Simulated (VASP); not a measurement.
# Be3Cl (P4_2/mmc) in VASP: relaxation of cell and atoms with PBE

Aim: the relaxation of cell and atoms of Be3Cl with PBE.

All numbers are computed with VASP 6.6.1; they aren't measurements. Logs are shortened: lines on timing, memory, paths and dates and some standing lists are left out, and cuts for length are marked.

**1. The cell of the first run**

The structure is tetragonal, space group P4_2/mmc (No. 131). Conventional cell: a = 5.495 Å, b = 5.495 Å, c = 3.727 Å, α = 90.00°, β = 90.00°, γ = 90.00°. Be (site symmetry mmm) has 4 Be at 1.65 to 1.86 Å within 2.2 Å. Within 2.2 Å of Be (site symmetry m2m) lie 2 Be at 1.65 to 2.19 Å. Cl (site symmetry -4m2) has 2 Cl at 1.86 Å within 2.5 Å.

The cell was generated, and may not be a known phase.

**2. Relaxation of cell and atoms, PBE**

INCAR reads:

```
PREC = Accurate
ENCUT = 600
EDIFF = 1E-7
ISMEAR = 0
SIGMA = 0.2
LREAL = F
LASPH = T
NELM = 120
ALGO = Normal
ISIF = 3
LWAVE = F
LCHARG = F
GGA = PE
IBRION = 2
NSW = 36
EDIFFG = -0.08
GGA_COMPAT = F
NELMIN = 4
```

KPOINTS reads:

```
Automatic mesh
0
Gamma
  3 3 4
```

POSCAR reads:

```
Be3Cl
1.0
    5.4948819100      0.0000000000      0.0000000000
    0.0000000000      5.4948819100      0.0000000000
    0.0000000000      0.0000000000      3.7272791500
Be Cl
6 2
Direct
    0.0000000000      0.0000000000      0.0000000000
    0.0000000000      0.0000000000      0.5000000000
    0.0000000000      0.3003157000      0.0000000000
    0.0000000000      0.6996843000      0.0000000000
    0.3003157000      0.0000000000      0.5000000000
    0.6996843000      0.0000000000      0.5000000000
    0.5000000000      0.5000000000      0.7500000000
    0.5000000000      0.5000000000      0.2500000000
```

Potentials or basis: VASP PAW PBE potentials, release 64 (Be, Cl).

Command:

```console
$ cat potpaw_PBE.64/Be/POTCAR potpaw_PBE.64/Cl/POTCAR > POTCAR
$ mpirun -np 1 vasp_std > vasp.out
```

OUTCAR:

```text
PREC = Accurate
   ENCUT = 600
   EDIFF = 1E-7
   ISMEAR = 0
   LREAL = F
   LASPH = T
   NELM = 120
   ISIF = 3
   GGA = PE
   IBRION = 2
   NSW = 36
   EDIFFG = -0.08
   NELMIN = 4

 ion  position               nearest neighbor table
   1  0.000  0.000  0.000-   3 1.65   4 1.65   2 1.86   2 1.86
   2  0.000  0.000  0.500-   5 1.65   6 1.65   1 1.86   1 1.86
   3  0.000  0.300  0.000-   1 1.65   4 2.19
   4  0.000  0.700  0.000-   1 1.65   3 2.19
   5  0.300  0.000  0.500-   2 1.65   6 2.19
   6  0.700  0.000  0.500-   2 1.65   5 2.19
   7  0.500  0.500  0.750-   8 1.86   8 1.86
   8  0.500  0.500  0.250-   7 1.86   7 1.86

  LATTYP: Found a simple tetragonal cell.
 ALAT       =     5.4948819100
 C/A-ratio  =     0.6783183353

  Lattice vectors:

 A1 = (   5.4948819100,   0.0000000000,   0.0000000000)
 A2 = (   0.0000000000,   5.4948819100,   0.0000000000)
 A3 = (   0.0000000000,   0.0000000000,   3.7272791500)

Analysis of symmetry for initial positions (statically):
=====================================================================
 Subroutine PRICEL returns:
 Original cell was already a primitive cell.

 Routine SETGRP: Setting up the symmetry group for a
 simple tetragonal supercell.

 Subroutine GETGRP returns: Found 16 space group operations
 (whereof  8 operations were pure point group operations)
 out of a pool of 16 trial point group operations.

The static configuration has the point symmetry D_2h.
 The point group associated with its full space group is D_4h.

Analysis of symmetry for dynamics (positions and initial velocities):
=====================================================================
 Subroutine PRICEL returns:
 Original cell was already a primitive cell.

 Routine SETGRP: Setting up the symmetry group for a
 simple tetragonal supercell.

 Subroutine GETGRP returns: Found 16 space group operations
 (whereof  8 operations were pure point group operations)
 out of a pool of 16 trial point group operations.

The dynamic configuration has the point symmetry D_2h.
 The point group associated with its full space group is D_4h.

 Subroutine INISYM returns: Found 16 space group operations
 (whereof  8 operations are pure point group operations),
 and found     1 'primitive' translations

----------------------------------------------------------------------------------------

                                     Primitive cell

  volume of cell :     112.5404

  direct lattice vectors                    reciprocal lattice vectors
     5.494881910  0.000000000  0.000000000     0.181987532  0.000000000  0.000000000
     0.000000000  5.494881910  0.000000000     0.000000000  0.181987532  0.000000000
[... 69 lines left out ...]
   NGX,Y,Z   is equivalent  to a cutoff of  14.52, 14.52, 13.38 a.u.
   NGXF,Y,Z  is equivalent  to a cutoff of  29.04, 29.04, 26.76 a.u.
 SYSTEM =  unknown system
   PREC   = accura    normal or accurate (medium, high low for compatibility)
   ISTART =      0    job   : 0-new  1-cont  2-samecut
   ICHARG =      2    charge: 1-file 2-atom 10-const
   ISPIN  =      1    spin polarized calculation?
   LNONCOLLINEAR =      F non collinear calculations
   LSORBIT =      F    spin-orbit coupling
   LASPH  =      T    aspherical Exc in radial PAW
   ENCUT  =  600.0 eV  44.10 Ry    6.64 a.u.  10.97 10.97  7.44*2*pi/ulx,y,z
   NELM   =    120;   NELMIN=  4; NELMDL= -5     # of ELM steps
   EDIFF  = 0.1E-06   stopping-criterion for ELM
   LREAL  =      F    real-space projection
   EDIFFG = -.8E-01   stopping-criterion for IOM
   NSW    =     36    number of steps for IOM
   IBRION =      2    ionic relax: 0-MD 1-quasi-New 2-CG
   NFREE  =      1    steps in history (QN), initial steepest desc. (CG)
   ISIF   =      3    stress and relaxation
   ISYM   =      2    0-nonsym 1-usesym 2-fastsym
   POTIM  = 0.5000    time-step for ionic-motion
   TEBEG  =    0.0;   TEEND  =   0.0 temperature during run
   PSTRESS=    0.0 pullay stress
   NELECT =      26.0000    total number of electrons
   NUPDOWN=      -1.0000    fix difference up-down
   EMIN   =  10.00;   EMAX   =-10.00  energy-range for DOS
   EFERMI =   0.00;   METHOD = LEGACY
   ISMEAR =     0;   SIGMA  =   0.20  broadening in eV -4-tet -1-fermi 0-gaus
   EFERMI_NEDOS =   21; number of points for ismear=-14 and -15
   IALGO  =     38    algorithm
   IMIX   =      4    mixing-type and parameters
     AMIX     =   0.40;   BMIX     =  1.00
     AMIX_MAG =   1.60;   BMIX_MAG =  1.00
  volume/ion in A,a.u.               =      14.07        94.93
  Fermi-wavevector in a.u.,A,eV,Ry     =   1.004530  1.898287 13.729384  1.009081
  Thomas-Fermi vector in A             =   2.137152
   LORBIT       =      0    0 simple, 1 ext, 2 COOP (PROOUT), +10 PAW based schemes
   GGA     = PE    functional components
   LHFCALC =     F    Hartree Fock is set to
   AEXX    =    0.0000 exact exchange contribution
   IVDW    =     0    specifies the selected vdW correction
   LEPSILON=     F    determine dielectric tensor
   LRPA    =     F    only Hartree local field effects (RPA)
 conjugate gradient relaxation of ions
 non-spin polarized calculation
 Gauss-broadening in eV      SIGMA  =   0.20
  energy-cutoff  :      600.00
  volume of cell :      112.54
 maximum number of plane-waves:      3795
 NGX is ok and might be reduce to    48

--------------------------------------- Ionic step        1  -------------------------------------------

 number of electron      25.9999996 magnetization

 Free energy of the ion-electron system (eV)
  ---------------------------------------------------
  ext. energy  EPLUGINS =         0.00000000
  ---------------------------------------------------
  free energy    TOTEN  =       -11.71069626 eV

  energy without entropy =      -11.62147614  energy(sigma->0) =      -11.66608620

 E-fermi :   3.2283     XC(G=0):  -9.0681

 val. band max:        3.2219671139   @ k =   0.3333   0.3333   0.2500
 cond. band min:       3.2844061766   @ k =   0.3333   0.0000   0.5000
 fundamental gap:      0.0624390627
 Fermi energy:         3.2283457970

 k-point     1 :       0.0000    0.0000    0.0000
  band No.  band energies     occupation
      1     -17.7456      2.00000
      2      -8.7721      2.00000
      3      -7.7920      2.00000
      4      -4.0410      2.00000
      5      -4.0410      2.00000
      6      -3.6467      2.00000
[... 429 lines left out ...]
--------------------------------------- Ionic step        7  -------------------------------------------

 number of electron      26.0000006 magnetization

 Free energy of the ion-electron system (eV)
  ---------------------------------------------------
  ext. energy  EPLUGINS =         0.00000000
  ---------------------------------------------------
  free energy    TOTEN  =       -16.86028690 eV

  energy without entropy =      -16.77568259  energy(sigma->0) =      -16.81798474

 E-fermi :   0.8969     XC(G=0):  -7.6575

 val. band max:        0.8243765670   @ k =   0.3333   0.3333   0.2500
 cond. band min:       0.9893961434   @ k =   0.3333   0.0000   0.5000
 fundamental gap:      0.1650195764
 Fermi energy:         0.8968947954

 k-point     1 :       0.0000    0.0000    0.0000
  band No.  band energies     occupation
      1     -17.0726      2.00000
      2     -12.1191      2.00000
      3      -7.8308      2.00000
      4      -4.6314      2.00000
      5      -4.3311      2.00000
      6      -4.3311      2.00000
[... 213 lines left out ...]
  FREE ENERGIE OF THE ION-ELECTRON SYSTEM (eV)
  ---------------------------------------------------
  free  energy   TOTEN  =       -16.8602868962 eV

  energy  without entropy=      -16.7756825890  energy(sigma->0) =      -16.81798474

 reached required accuracy - stopping structural energy minimisation
```

OSZICAR:

```text
N       E                     dE             d eps       ncg     rms          rms(c)
DAV:   1     0.125937467418E+03    0.12594E+03   -0.11870E+04   324   0.136E+03
DAV:   2    -0.427194127831E+01   -0.13021E+03   -0.12651E+03   426   0.220E+02
DAV:   3    -0.174868116183E+02   -0.13215E+02   -0.12912E+02   458   0.711E+01
[... 92 lines left out ...]
DAV:   7    -0.168602882020E+02    0.47483E-05   -0.38215E-05   380   0.410E-02    0.971E-03
DAV:   8    -0.168602866430E+02    0.15590E-05   -0.11175E-05   372   0.218E-02    0.112E-02
DAV:   9    -0.168602866430E+02   -0.36152E-10   -0.11518E-06   342   0.657E-03    0.579E-03
DAV:  10    -0.168602868243E+02   -0.18124E-06   -0.55539E-07   354   0.435E-03    0.880E-04
DAV:  11    -0.168602868962E+02   -0.71904E-07   -0.81251E-08   168   0.153E-03
   7 F= -.16860287E+02 E0= -.16817985E+02  d E =-.489019E-02
```

It took 2.8 min on 1 thread of Intel Xeon (Emerald Rapids), shared host; peak memory 0.25 GiB.

Results:

```yaml
Free_energy: -16.8603 eV
Relaxed_volume: 21.01 Å³/atom
Relaxed_cell: a = 6.186 Å, b = 6.186 Å, c = 4.391 Å, α = 90.00°, β = 90.00°, γ = 90.00°
Space_group_after_relaxing_to_0.1_Å: P4_2/mmc (No. 131)
Energy_gained_by_relaxing: 643.7 meV/atom
Ionic_steps: 7
Pressure_after_relaxing: 0.1 GPa
Largest_force_after_relaxing: 0.030 eV/Å
Band_gap_on_the_k_mesh: zero (bands 13 and 14 overlap by 1.16 eV)
```

Forces on the atoms (eV/Å):
```
Be   0.000  0.000  0.000
Be   0.000  0.000  0.000
Be   0.000  0.030  0.000
Be   0.000 -0.030  0.000
Be   0.030  0.000  0.000
Be  -0.030  0.000  0.000
Cl   0.000  0.000  0.000
Cl   0.000  0.000  0.000
```

Step by step:
```csv
step,energy change (eV),largest force (eV/Å),pressure (GPa),volume (Å³)
1,0.0000,4.0255,28.87,112.54
2,-4.9020,0.5948,1.67,158.48
3,-4.9164,0.2656,2.48,154.77
4,-5.1270,0.0387,0.97,162.70
5,-5.1444,0.0378,0.45,166.33
6,-5.1447,0.0309,0.50,165.97
7,-5.1496,0.0295,0.05,168.04
```

Final structure:
```xyz
8
Lattice="6.1860 0.0000 0.0000 0.0000 6.1860 0.0000 0.0000 0.0000 4.3914" Properties=species:S:1:pos:R:3 pbc="T T T"
Be    6.1860    0.0000    0.0000
Be    6.1860    0.0000    2.1957
Be    0.0000    2.0507    0.0000
Be    6.1860    4.1353    0.0000
Be    2.0507    0.0000    2.1957
Be    4.1353    0.0000    2.1957
Cl    3.0930    3.0930    3.2935
Cl    3.0930    3.0930    1.0979
```

Caveat: the k points lie up to 0.36 Å⁻¹ apart in the final cell, too coarse for converged energies and pressures of a metal; the volume moved by over 15 % at a fixed basis, so the end points are rough.

The gap in the log of VASP goes by the Fermi energy; the results here count the filled bands.